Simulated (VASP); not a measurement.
# GaSb (F-43m) in VASP: notebook

GaSb is run at these levels: LDA; tasks: single point, relaxation of cell and atoms.

Everything below comes from runs of VASP 6.6.1. Logs are shortened: lines on timing, memory, paths and dates and some standing lists are left out, and cuts for length are marked.

### Step 1. The cell of the first run

Symmetry: F-43m, No. 216, cubic system. The conventional cell has a = 5.988 Å, b = 5.988 Å, c = 5.988 Å, α = 90.00°, β = 90.00°, γ = 90.00°. Ga (site symmetry -43m) has 4 Sb at 2.59 Å within 3.4 Å. Sb (site symmetry -43m) has 4 Ga at 2.59 Å within 3.4 Å.

### Step 2. Single point, LDA (26.84 Å³/atom)

Contents of INCAR:

```
SYSTEM = GaSb
PREC = Accurate ; ENCUT = 500
EDIFF = 1E-6 ; ISMEAR = 0
SIGMA = 0.1 ; LREAL = .False.
LASPH = .True. ; NELM = 120
ALGO = Normal ; ISIF = 2
LWAVE = .False. ; LCHARG = .True.
LELF = .True. ; LVHAR = .True.
NBANDS = 16 ; GGA_COMPAT = .False.
```

Contents of KPOINTS:

```
regular mesh
0
Gamma
  12 12 12
  0 0 0
```

Contents of POSCAR:

```
GaSb
1.0
    0.0000000000      2.9939413036      2.9939413036
    2.9939413036      0.0000000000      2.9939413036
    2.9939413036      2.9939413036      0.0000000000
Ga Sb
1 1
Direct
    0.0000000000      0.0000000000      0.0000000000
    0.2500000000      0.2500000000      0.2500000000
```

Potentials or basis: VASP PAW LDA potentials, release 64 (Ga_d, Sb).

Started as:

```sh
> cat potpaw_LDA.64/Ga_d/POTCAR potpaw_LDA.64/Sb/POTCAR > POTCAR
> mpirun -np 1 vasp_std > vasp.out
```

OUTCAR:

```text
SYSTEM = GaSb
   PREC = Accurate
   ENCUT = 500
   EDIFF = 1E-6
   ISMEAR = 0
   LREAL = .False.
   LASPH = .True.
   NELM = 120
   ISIF = 2

 ion  position               nearest neighbor table
   1  0.000  0.000  0.000-   2 2.59   2 2.59   2 2.59   2 2.59
   2  0.250  0.250  0.250-   1 2.59   1 2.59   1 2.59   1 2.59

  LATTYP: Found a face centered cubic cell.
 ALAT       =     5.9878826072

  Lattice vectors:

 A1 = (   0.0000000000,   2.9939413036,   2.9939413036)
 A2 = (   2.9939413036,   0.0000000000,   2.9939413036)
 A3 = (   2.9939413036,   2.9939413036,   0.0000000000)

Analysis of symmetry for initial positions (statically):
=====================================================================
 Subroutine PRICEL returns:
 Original cell was already a primitive cell.

 Routine SETGRP: Setting up the symmetry group for a
 face centered cubic supercell.

 Subroutine GETGRP returns: Found 24 space group operations
 (whereof 24 operations were pure point group operations)
 out of a pool of 48 trial point group operations.

The static configuration has the point symmetry T_d .

Analysis of symmetry for dynamics (positions and initial velocities):
=====================================================================
 Subroutine PRICEL returns:
 Original cell was already a primitive cell.

 Routine SETGRP: Setting up the symmetry group for a
 face centered cubic supercell.

 Subroutine GETGRP returns: Found 24 space group operations
 (whereof 24 operations were pure point group operations)
 out of a pool of 48 trial point group operations.

The dynamic configuration has the point symmetry T_d .

 Subroutine INISYM returns: Found 24 space group operations
 (whereof 24 operations are pure point group operations),
 and found     1 'primitive' translations

----------------------------------------------------------------------------------------

                                     Primitive cell

  volume of cell :      53.6735

  direct lattice vectors                    reciprocal lattice vectors
     0.000000000  2.993941304  2.993941304    -0.167003942  0.167003942  0.167003942
     2.993941304  0.000000000  2.993941304     0.167003942 -0.167003942  0.167003942
     2.993941304  2.993941304  0.000000000     0.167003942  0.167003942 -0.167003942

  length of vectors
     4.234072397  4.234072397  4.234072397     0.289259313  0.289259313  0.289259313

  position of ions in fractional coordinates (direct lattice)
     0.000000000  0.000000000  0.000000000
     0.250000000  0.250000000  0.250000000

  ion indices of the primitive-cell ions
   primitive index   ion index
                 1           1
                 2           2

----------------------------------------------------------------------------------------

 KPOINTS: regular mesh

Automatic generation of k-mesh.
 Grid dimensions read from file:
 generate k-points for:   12   12   12

 Generating k-lattice:

  Cartesian coordinates                     Fractional coordinates (reciprocal lattice)
    -0.013916995  0.013916995  0.013916995     0.083333333  0.000000000  0.000000000
     0.013916995 -0.013916995  0.013916995     0.000000000  0.083333333  0.000000000
     0.013916995  0.013916995 -0.013916995     0.000000000  0.000000000  0.083333333

  Length of vectors
     0.024104943  0.024104943  0.024104943

  Shift w.r.t. Gamma in fractional coordinates (k-lattice)
     0.000000000  0.000000000  0.000000000

 Subroutine IBZKPT returns following result:
 ===========================================

 Found     72 irreducible k-points:

 Following reciprocal coordinates:
            Coordinates               Weight
  0.000000  0.000000  0.000000      1.000000
  0.083333  0.000000  0.000000      8.000000
  0.166667  0.000000  0.000000      8.000000
  0.250000  0.000000  0.000000      8.000000
  0.333333  0.000000  0.000000      8.000000
  0.416667  0.000000  0.000000      8.000000
[... 16 lines left out ...]
  0.500000  0.166667  0.000000     24.000000
 -0.416667  0.166667  0.000000     24.000000
 [... further k-points ...]
   k-points           NKPTS =     72   k-points in BZ     NKDIM =     72   number of bands    NBANDS=     16
   number of dos      NEDOS =    301   number of ions     NIONS =      2
   total plane-waves  NPLWV =  32768
   dimension x,y,z NGX =    32 NGY =   32 NGZ =   32
   dimension x,y,z NGXF=    64 NGYF=   64 NGZF=   64
   ions per type =               1   1
   NGX,Y,Z   is equivalent  to a cutoff of  12.56, 12.56, 12.56 a.u.
   NGXF,Y,Z  is equivalent  to a cutoff of  25.13, 25.13, 25.13 a.u.
 SYSTEM =  GaSb
   PREC   = accura    normal or accurate (medium, high low for compatibility)
   ISTART =      0    job   : 0-new  1-cont  2-samecut
   ICHARG =      2    charge: 1-file 2-atom 10-const
   ISPIN  =      1    spin polarized calculation?
   LNONCOLLINEAR =      F non collinear calculations
   LSORBIT =      F    spin-orbit coupling
   LASPH  =      T    aspherical Exc in radial PAW
   ENCUT  =  500.0 eV  36.75 Ry    6.06 a.u.   7.72  7.72  7.72*2*pi/ulx,y,z
   NELM   =    120;   NELMIN=  2; NELMDL= -5     # of ELM steps
   EDIFF  = 0.1E-05   stopping-criterion for ELM
   LREAL  =      F    real-space projection
   EDIFFG = 0.1E-04   stopping-criterion for IOM
   NSW    =      0    number of steps for IOM
   IBRION =     -1    ionic relax: 0-MD 1-quasi-New 2-CG
   NFREE  =      0    steps in history (QN), initial steepest desc. (CG)
   ISIF   =      2    stress and relaxation
   ISYM   =      2    0-nonsym 1-usesym 2-fastsym
   POTIM  = 0.5000    time-step for ionic-motion
   TEBEG  =    0.0;   TEEND  =   0.0 temperature during run
   PSTRESS=    0.0 pullay stress
   NELECT =      18.0000    total number of electrons
   NUPDOWN=      -1.0000    fix difference up-down
   EMIN   =  10.00;   EMAX   =-10.00  energy-range for DOS
   EFERMI =   0.00;   METHOD = LEGACY
   ISMEAR =     0;   SIGMA  =   0.10  broadening in eV -4-tet -1-fermi 0-gaus
   EFERMI_NEDOS =   21; number of points for ismear=-14 and -15
   IALGO  =     38    algorithm
   IMIX   =      4    mixing-type and parameters
     AMIX     =   0.40;   BMIX     =  1.00
     AMIX_MAG =   1.60;   BMIX_MAG =  1.00
  volume/ion in A,a.u.               =      26.84       181.10
  Fermi-wavevector in a.u.,A,eV,Ry     =   1.137398  2.149370 17.601500  1.293674
  Thomas-Fermi vector in A             =   2.274103
   LORBIT       =      0    0 simple, 1 ext, 2 COOP (PROOUT), +10 PAW based schemes
   GGA     = CA    functional components
   LHFCALC =     F    Hartree Fock is set to
   AEXX    =    0.0000 exact exchange contribution
   IVDW    =     0    specifies the selected vdW correction
   LEPSILON=     F    determine dielectric tensor
   LRPA    =     F    only Hartree local field effects (RPA)
 non-spin polarized calculation
 Gauss-broadening in eV      SIGMA  =   0.10
  energy-cutoff  :      500.00
  volume of cell :       53.67
 maximum number of plane-waves:      1381
   NGX = 15   NGY = 15   NGZ = 15

 number of electron      18.0000010 magnetization

 Free energy of the ion-electron system (eV)
  ---------------------------------------------------
  ext. energy  EPLUGINS =         0.00000000
  ---------------------------------------------------
  free energy    TOTEN  =        -8.66233170 eV

  energy without entropy =       -8.66232570  energy(sigma->0) =       -8.66232870

 E-fermi :   5.5530     XC(G=0):  -9.6765

 val. band max:        5.3673714280   @ k =   0.0000   0.0000   0.0000
 cond. band min:       5.7119873246   @ k =   0.0000   0.0000   0.0000
 fundamental gap:      0.3446158966
 Fermi energy:         5.5530051270

 k-point     1 :       0.0000    0.0000    0.0000
  band No.  band energies     occupation
      1      -9.9167      2.00000
      2      -9.9167      2.00000
      3      -9.9167      2.00000
      4      -9.8567      2.00000
      5      -9.8567      2.00000
      6      -6.6155      2.00000
[... 8 lines left out ...]
     15      14.0443      0.00000
     16      14.0443      0.00000

 k-point     2 :       0.0833    0.0000    0.0000
  band No.  band energies     occupation
      1      -9.9192      2.00000
      2      -9.9157      2.00000
      3      -9.9157      2.00000
      4      -9.8569      2.00000
      5      -9.8569      2.00000
      6      -6.5382      2.00000
[... 8 lines left out ...]
     15      13.4651      0.00000
     16      13.4651      0.00000

 k-point     3 :       0.1667    0.0000    0.0000
  band No.  band energies     occupation
      1      -9.9259      2.00000
      2      -9.9129      2.00000
      3      -9.9129      2.00000
      4      -9.8572      2.00000
      5      -9.8572      2.00000
      6      -6.3106      2.00000
[... 8 lines left out ...]
     15      12.9651      0.00000
     16      12.9651      0.00000

 k-point     4 :       0.2500    0.0000    0.0000
  band No.  band energies     occupation
      1      -9.9349      2.00000
      2      -9.9094      2.00000
      3      -9.9094      2.00000
      4      -9.8574      2.00000
      5      -9.8574      2.00000
      6      -5.9480      2.00000
[... 8 lines left out ...]
     15      12.9526      0.00000
     16      12.9526      0.00000
[... 324 lines left out ...]
 k-point    22 :       0.4167    0.1667    0.0000
  band No.  band energies     occupation
      1      -9.9527      2.00000
      2      -9.9016      2.00000
      3      -9.8996      2.00000
      4      -9.8617      2.00000
      5      -9.8552      2.00000
      6      -5.0762      2.00000
[... 8 lines left out ...]
     15      14.8176      0.00000
     16      15.3543      0.00000

 k-point    23 :       0.5000    0.1667    0.0000
  band No.  band energies     occupation
      1      -9.9559      2.00000
      2      -9.9007      2.00000
      3      -9.8987      2.00000
      4      -9.8605      2.00000
      5      -9.8559      2.00000
      6      -4.6815      2.00000
[... 8 lines left out ...]
     15      15.3350      0.00000
     16      15.4306      0.00000

 k-point    24 :      -0.4167    0.1667    0.0000
  band No.  band energies     occupation
      1      -9.9557      2.00000
      2      -9.9006      2.00000
      3      -9.8993      2.00000
      4      -9.8590      2.00000
      5      -9.8572      2.00000
      6      -4.6147      2.00000
[... 8 lines left out ...]
     15      14.1284      0.00000
     16      14.5742      0.00000

 [... further k-points ...]

------------------------ aborting loop because EDIFF is reached ----------------------------------------

  FORCE on cell =-STRESS in cart. coord.  units (eV):
  Direction    XX          YY          ZZ          XY          YZ          ZX
  --------------------------------------------------------------------------------------
  -------------------------------------------------------------------------------------
  Total        0.6827421      0.6827421      0.6827421     -0.0000000      0.0000000      0.0000000
  in kB       20.3801528     20.3801528     20.3801528     -0.0000000      0.0000000      0.0000000
  external PRESSURE =      20.3801528 kB  Pullay stress =       0.0000000 kB

 VOLUME and BASIS-vectors are now :
 -----------------------------------------------------------------------------
  energy-cutoff  :      500.00
  volume of cell :       53.67
      direct lattice vectors                 reciprocal lattice vectors
     0.000000000  2.993941304  2.993941304    -0.167003942  0.167003942  0.167003942
     2.993941304  0.000000000  2.993941304     0.167003942 -0.167003942  0.167003942
     2.993941304  2.993941304  0.000000000     0.167003942  0.167003942 -0.167003942

 POSITION                                       TOTAL-FORCE (eV/Angst)
 -----------------------------------------------------------------------------------
      0.00000      0.00000      0.00000         0.000000      0.000000      0.000000
      1.49697      1.49697      1.49697        -0.000000     -0.000000     -0.000000
 -----------------------------------------------------------------------------------
    total drift:                                0.000001      0.000001      0.000001

  FREE ENERGIE OF THE ION-ELECTRON SYSTEM (eV)
  ---------------------------------------------------
  free  energy   TOTEN  =        -8.6623317017 eV

  energy  without entropy=       -8.6623257006  energy(sigma->0) =       -8.66232870
```

It took 44 s on 1 thread of Intel Xeon 8481C, shared host; peak memory 0.19 GiB.

What came out:

```yaml
Free_energy: -8.6623 eV
Pressure: 2.0 GPa
Band_gap_on_the_k_mesh: 0.34 eV
```

Levels at points of the mesh, in eV from the valence-band top:
```
           k point  band 5  band 6  band 7  band 8  band 9  band 10  band 11  band 12  band 13  band 14
(0.00, 0.00, 0.00)  -15.22  -11.98    0.00    0.00    0.00     0.34     2.73     2.73     2.73     5.67
(0.50, 0.00, 0.00)  -15.22  -10.19   -6.74   -1.26   -1.26     0.44     3.71     3.71     6.27     9.58
(0.50, 0.50, 0.00)  -15.22   -9.27   -7.16   -2.81   -2.81     0.76     1.04     9.00     9.00    10.46
```

Caveat: semilocal functionals underestimate gaps, and a narrow one can read as zero; spin-orbit coupling is left out, which moves the levels of the heavy elements. A k mesh can miss the band edges.

### Step 3. Relaxation of cell and atoms, LDA

This run uses another cell than the first one, of 28.89 Å³/atom.

Contents of INCAR:

```
SYSTEM = GaSb
  PREC = Accurate
  ENCUT = 500
  EDIFF = 1E-7
  ISMEAR = 0
  SIGMA = 0.1
  LREAL = .False.
  LASPH = .True.
  NELM = 120
  ALGO = Normal
  ISIF = 3
  LWAVE = .False.
  LCHARG = .False.
  GGA = CA
  IBRION = 2
  NSW = 100
  EDIFFG = -0.002
  GGA_COMPAT = .False.
  NELMIN = 4
```

Contents of KPOINTS:

```
Automatic mesh
0
Gamma
  12 12 12
  0 0 0
```

Contents of POSCAR:

```
GaSb
1.0
    0.0000000000      3.0686043200      3.0686043200
    3.0686043200      0.0000000000      3.0686043200
    3.0686043200      3.0686043200      0.0000000000
Ga Sb
1 1
Direct
    0.0000000000      0.0000000000      0.0000000000
    0.2500000000      0.2500000000      0.2500000000
```

Potentials or basis: VASP PAW LDA potentials, release 64 (Ga_d, Sb).

Started as:

```sh
> cat potpaw_LDA.64/Ga_d/POTCAR potpaw_LDA.64/Sb/POTCAR > POTCAR
> mpirun -np 1 vasp_std > vasp.out
```

It took 52 s on 1 thread of Intel Xeon (Emerald Rapids), shared host; peak memory 0.21 GiB.

It converged, with:

```
Free energy                           : -8.6740 eV
Relaxed volume                        : 27.77 Å³/atom
Relaxed cell                          : a = 4.283 Å, b = 4.283 Å, c = 4.283 Å, α = 60.00°, β = 60.00°, γ = 60.00°
Space group after relaxing (to 0.1 Å) : F-43m (No. 216)
Energy gained by relaxing             : 7.3 meV/atom
Ionic steps                           : 3
Pressure after relaxing               : 0.0 GPa
Band gap on the k mesh                : 0.09 eV
```

Step by step:
```csv
step,energy change (eV),largest force (eV/Å),pressure (GPa),volume (Å³)
1,0.0000,0.0000,-2.02,57.79
2,-0.0129,0.0000,0.77,54.79
3,-0.0147,0.0000,0.00,55.54
```

Final structure:
```
Ga Sb
1.0
     0.00000    3.02824    3.02824
     3.02824    0.00000    3.02824
     3.02824    3.02824    0.00000
Ga Sb
1 1
Cartesian
  0.0000 0.0000 0.0000
  1.5141 1.5141 1.5141
```

Levels at points of the mesh, in eV from the valence-band top:
```csv
k point,band 5,band 6,band 7,band 8,band 9,band 10,band 11,band 12,band 13
"(0.00, 0.00, 0.00)",-15.15,-11.73,0.00,0.00,0.00,0.09,2.74,2.74,2.74
"(0.50, 0.00, 0.00)",-15.15,-10.03,-6.56,-1.20,-1.20,0.36,3.71,3.71,6.29
"(0.50, 0.50, 0.00)",-15.15,-9.16,-6.99,-2.68,-2.68,0.80,1.11,8.77,8.77
```

Caveat: semilocal functionals underestimate gaps, and a narrow one can read as zero; spin-orbit coupling is left out, which moves the levels of the heavy elements.

### Step 4. Single point, LDA (26.01 Å³/atom)

This run uses another cell than the first one, of 26.01 Å³/atom.

Contents of INCAR:

```
  PREC = Accurate
  ENCUT = 500
  EDIFF = 1E-6
  ISMEAR = 0
  SIGMA = 0.1
  LREAL = False
  LASPH = True
  NELM = 120
  ALGO = Normal
  ISIF = 2
  LWAVE = False
  LCHARG = False
  NBANDS = 16
  GGA_COMPAT = False
```

Contents of KPOINTS:

```
Automatic mesh
0
Gamma
  12 12 12
```

Contents of POSCAR:

```
GaSb
1.0
    0.0000000000      2.9627521469      2.9627521469
    2.9627521469      0.0000000000      2.9627521469
    2.9627521469      2.9627521469      0.0000000000
Ga Sb
1 1
Direct
    0.0000000000      0.0000000000      0.0000000000
    0.2500000000      0.2500000000      0.2500000000
```

Started as:

```sh
> cat potpaw_LDA.64/Ga_d/POTCAR potpaw_LDA.64/Sb/POTCAR > POTCAR
> mpirun -np 1 vasp_std > vasp.out
```

Wall time 38 s (1 thread of Intel Xeon 8481C, shared host); peak memory 0.19 GiB.

The run converged. Its results:

```yaml
Free_energy: -8.6298 eV
Pressure: 4.3 GPa
Band_gap_on_the_k_mesh: 0.51 eV (least direct gap 0.58 eV)
```

Levels at points of the mesh, in eV from the valence-band top:
```tsv
k point	band 5	band 6	band 7	band 8	band 9	band 10	band 11	band 12	band 13	band 14
(0.00, 0.00, 0.00)	-15.30	-12.22	0.00	0.00	0.00	0.58	2.72	2.72	2.72	5.70
(0.50, 0.00, 0.00)	-15.30	-10.34	-6.91	-1.32	-1.32	0.51	3.71	3.71	6.24	9.77
(0.50, 0.50, 0.00)	-15.29	-9.37	-7.32	-2.93	-2.93	0.71	0.98	9.20	9.20	10.75
```

Caveat: the cell stands under pressure; semilocal functionals underestimate gaps, and a narrow one can read as zero; spin-orbit coupling is left out, which moves the levels of the heavy elements. A k mesh can miss the band edges.

### Step 5. The runs side by side

| task | cell | gap on the mesh (eV) | pressure (GPa) |
| --- | --- | --- | --- |
| single point | a = 4.234 Å, angles 60.0°, 2 atoms | 0.34 | 2.0 |
| relaxation of cell and atoms | relaxed from a = 4.340 Å, angles 60.0°, 2 atoms | 0.09 | 0.0 |
| single point | a = 4.190 Å, angles 60.0°, 2 atoms | 0.51 | 4.3 |

Alike in all rows: level LDA; potentials or basis VASP PAW LDA potentials, release 64 (Ga_d, Sb); no spin polarisation; k mesh 12 × 12 × 12; cutoff (eV) 500; smearing gaussian 0.1 eV.

Caveats: semilocal functionals underestimate gaps, and a narrow one can read as zero; spin-orbit coupling is left out, which moves the levels of the heavy elements; the cell stands under pressure (at least some runs).

Total energies depend on the potentials used, so only differences within one code and one set of settings carry meaning.
